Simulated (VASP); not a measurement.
# Ga2SbN3 (P6/mmm) in VASP: notebook, part 2 of 2

VASP 6.6.1.

### Step 3. Single point, PBE

This run uses another cell than the first one, of 12.63 Å³/atom.

File INCAR:

```
SYSTEM = Ga2SbN3
PREC = Accurate ; ENCUT = 600
EDIFF = 1E-6 ; ISMEAR = 0
SIGMA = 0.15 ; LREAL = .FALSE.
LASPH = .TRUE. ; NELM = 120
ALGO = Normal ; ISIF = 2
LWAVE = .FALSE. ; LCHARG = .TRUE.
GGA = PE ; LELF = .TRUE.
LVHAR = .TRUE. ; NBANDS = 32
GGA_COMPAT = .FALSE.
```

File KPOINTS:

```
Automatic mesh
0
G
  3 3 2
  0 0 0
```

File POSCAR:

```
Ga2SbN3
1.0
    4.6199214549      0.0000000000      0.0000000000
   -2.3099607275      4.0009693435      0.0000000000
    0.0000000000      0.0000000000      4.0984893884
Ga Sb N
2 1 3
Direct
    0.3333333333      0.6666666667      0.5000000000
    0.6666666667      0.3333333333      0.5000000000
    0.0000000000      0.0000000000      0.0000000000
    0.3333333333      0.6666666667      0.0000000000
    0.6666666667      0.3333333333      0.0000000000
    0.0000000000      0.0000000000      0.5000000000
```

Potentials or basis: VASP PAW PBE potentials, release 64 (Ga_d, Sb, N).

Command:

```
$ cat potpaw_PBE.64/Ga_d/POTCAR potpaw_PBE.64/Sb/POTCAR potpaw_PBE.64/N/POTCAR > POTCAR
$ mpirun -np 1 vasp_std > vasp.out
```

OUTCAR:

```text
SYSTEM = Ga2SbN3
   PREC = Accurate
   ENCUT = 600
   EDIFF = 1E-6
   ISMEAR = 0
   LREAL = .FALSE.
   LASPH = .TRUE.
   NELM = 120
   ISIF = 2
   GGA = PE

 ion  position               nearest neighbor table
   1  0.333  0.667  0.500-   4 2.05   4 2.05   2 2.67   2 2.67   2 2.67
   2  0.667  0.333  0.500-   5 2.05   5 2.05   1 2.67   1 2.67   1 2.67
   3  0.000  0.000  0.000-   6 2.05   6 2.05   4 2.67   5 2.67   5 2.67   4 2.67   5 2.67   4 2.67

   4  0.333  0.667  0.000-   1 2.05   1 2.05   3 2.67   3 2.67   3 2.67
   5  0.667  0.333  0.000-   2 2.05   2 2.05   3 2.67   3 2.67   3 2.67
   6  0.000  0.000  0.500-   3 2.05   3 2.05

  LATTYP: Found a hexagonal cell.
 ALAT       =     4.6199214549
 C/A-ratio  =     0.8871339975

  Lattice vectors:

 A1 = (   4.6199214549,   0.0000000000,   0.0000000000)
 A2 = (  -2.3099607275,   4.0009693435,   0.0000000000)
 A3 = (   0.0000000000,   0.0000000000,   4.0984893884)

Analysis of symmetry for initial positions (statically):
=====================================================================
 Subroutine PRICEL returns:
 Original cell was already a primitive cell.
[... 163 lines left out ...]
 cond. band min:       7.5667614678   @ k =   0.3333   0.3333   0.0000
 fundamental gap:      0.2172541866
 Fermi energy:         7.4758768369

 k-point     1 :       0.0000    0.0000    0.0000
  band No.  band energies     occupation
      1      -9.3749      2.00000
      2      -7.8953      2.00000
      3      -7.6555      2.00000
      4      -7.2662      2.00000
      5      -7.2662      2.00000
      6      -7.1727      2.00000
[... 199 lines left out ...]
     31      14.2336      0.00000
     32      15.6058      0.00000

------------------------ aborting loop because EDIFF is reached ----------------------------------------

  FORCE on cell =-STRESS in cart. coord.  units (eV):
  Direction    XX          YY          ZZ          XY          YZ          ZX
  --------------------------------------------------------------------------------------
  -------------------------------------------------------------------------------------
  Total        0.0951841      0.0951841      0.2085566     -0.0000000      0.0000000      0.0000000
  in kB        2.0130342      2.0130342      4.4107335     -0.0000000      0.0000000      0.0000000
  external PRESSURE =       2.8122673 kB  Pullay stress =       0.0000000 kB

 VOLUME and BASIS-vectors are now :
 -----------------------------------------------------------------------------
  energy-cutoff  :      600.00
  volume of cell :       75.76
      direct lattice vectors                 reciprocal lattice vectors
     4.619921455  0.000000000  0.000000000     0.216453896  0.124969715  0.000000000
    -2.309960728  4.000969344  0.000000000     0.000000000  0.249939431  0.000000000
     0.000000000  0.000000000  4.098489388     0.000000000  0.000000000  0.243992336

 POSITION                                       TOTAL-FORCE (eV/Angst)
 -----------------------------------------------------------------------------------
     -0.00000      2.66731      2.04924         0.000000      0.000000      0.000000
      2.30996      1.33366      2.04924        -0.000000     -0.000000     -0.000000
      0.00000      0.00000      0.00000         0.000000      0.000000      0.000000
     -0.00000      2.66731      0.00000         0.000000      0.000000      0.000000
      2.30996      1.33366      0.00000         0.000000      0.000000      0.000000
      0.00000      0.00000      2.04924         0.000000      0.000000      0.000000
 -----------------------------------------------------------------------------------
    total drift:                                0.000000     -0.000000      0.000000

  FREE ENERGIE OF THE ION-ELECTRON SYSTEM (eV)
  ---------------------------------------------------
  free  energy   TOTEN  =       -29.3984482549 eV

  energy  without entropy=      -29.3791108483  energy(sigma->0) =      -29.38877955
```

stdout:

```text
POSCAR found type information on POSCAR GaSbN
 POSCAR found :  3 types and       6 ions
 scaLAPACK will be used
 LDA part: xc-table for (Slater+PW92), standard interpolation
 POSCAR, INCAR and KPOINTS ok, starting setup
 FFT: planning ... GRIDC
 FFT: planning ... GRID_SOFT
 FFT: planning ... GRID
 WAVECAR not read
 entering main loop
```

Wall time 24 s (1 thread of Intel Xeon 8481C, shared host); peak memory 0.23 GiB.

What came out:

```yaml
Free_energy: -29.3984 eV
Pressure: 0.3 GPa
Band_gap_on_the_k_mesh: zero (bands 23 and 24 overlap by 2.40 eV)
```

Caveat: the k points lie up to 0.77 Å⁻¹ apart, too coarse for converged energies and pressures of a metal; spin-orbit coupling is left out, which moves the levels of the heavy elements.

### Step 4. Single point, PBE

This run uses another cell than the first one, of 18.37 Å³/atom.

File INCAR:

```
ALGO = Normal
EDIFF = 1E-6
ENCUT = 600
GGA = PE
GGA_COMPAT = False
ISIF = 2
ISMEAR = 0
LASPH = True
LCHARG = False
LREAL = False
LWAVE = False
NBANDS = 32
NELM = 120
PREC = Accurate
SIGMA = 0.15
```

File KPOINTS:

```
k-points
0
Gamma
  3 3 3
```

File POSCAR:

```
Ga2SbN3
1.0
    6.2128642915      0.0000000000      0.0000000000
   -3.1064321458      5.3804983067      0.0000000000
    0.0000000000      0.0000000000      3.2975641523
Ga Sb N
2 1 3
Direct
    0.3333333333      0.6666666667      0.5000000000
    0.6666666667      0.3333333333      0.5000000000
    0.0000000000      0.0000000000      0.5000000000
    0.5000000000      0.0000000000      0.5000000000
    0.0000000000      0.5000000000      0.5000000000
    0.5000000000      0.5000000000      0.5000000000
```

Command:

```
$ cat potpaw_PBE.64/Ga_d/POTCAR potpaw_PBE.64/Sb/POTCAR potpaw_PBE.64/N/POTCAR > POTCAR
$ mpirun -np 1 vasp_std > vasp.out
```

Run time: 41 s. Hardware: 1 thread of Intel Xeon 8481C, shared host; peak memory 0.26 GiB.

Results (log left out):

| Quantity | Value |
| --- | --- |
| Free energy | -29.1638 eV |
| Pressure | -0.9 GPa |
| Band gap on the k mesh | zero (bands 23 and 24 overlap by 0.55 eV) |

Stress tensor (GPa, compression positive):
```
-1.35  0.00  0.00
 0.00 -1.35  0.00
 0.00  0.00 -0.09
```

Levels at points of the mesh, in eV from the Fermi level:
```tsv
k point	band 19	band 20	band 21	band 22	band 23	band 24	band 25	band 26
(0.00, 0.00, 0.00)	-1.35	-0.93	-0.09	0.40	0.40	1.84	2.62	2.62
```

Caveat: the k points lie up to 0.64 Å⁻¹ apart, too coarse for converged energies and pressures of a metal; semilocal functionals underestimate gaps, and a narrow one can read as zero; spin-orbit coupling is left out, which moves the levels of the heavy elements.

### Step 5. Overview

```tsv
cell	k mesh	gap on the mesh (eV)	pressure (GPa)
a = 4.526, b = 4.526, c = 8.193 Å, angles 90.0, 90.0, 120.0°, 6 atoms, atomic positions A	3 × 3 × 2	none	0.0
a = 4.620, b = 4.620, c = 4.098 Å, angles 90.0, 90.0, 120.0°, 6 atoms, atomic positions B	3 × 3 × 2	none	0.3
a = 6.213, b = 6.213, c = 3.298 Å, angles 90.0, 90.0, 120.0°, 6 atoms, atomic positions C	3 × 3 × 3	none	-0.9
```

Alike in all rows: task single point; level PBE; potentials or basis VASP PAW PBE potentials, release 64 (Ga_d, Sb, N); no spin polarisation; cutoff (eV) 600; smearing gaussian 0.15 eV.

Caveats: all runs use coarse meshes; spin-orbit coupling is left out, which moves the levels of the heavy elements; semilocal functionals underestimate gaps, and a narrow one can read as zero (at least some runs).

Total energies depend on the potentials used, so only differences within one code and one set of settings carry meaning.

The gap in the log of VASP goes by the Fermi energy; the results here count the filled bands.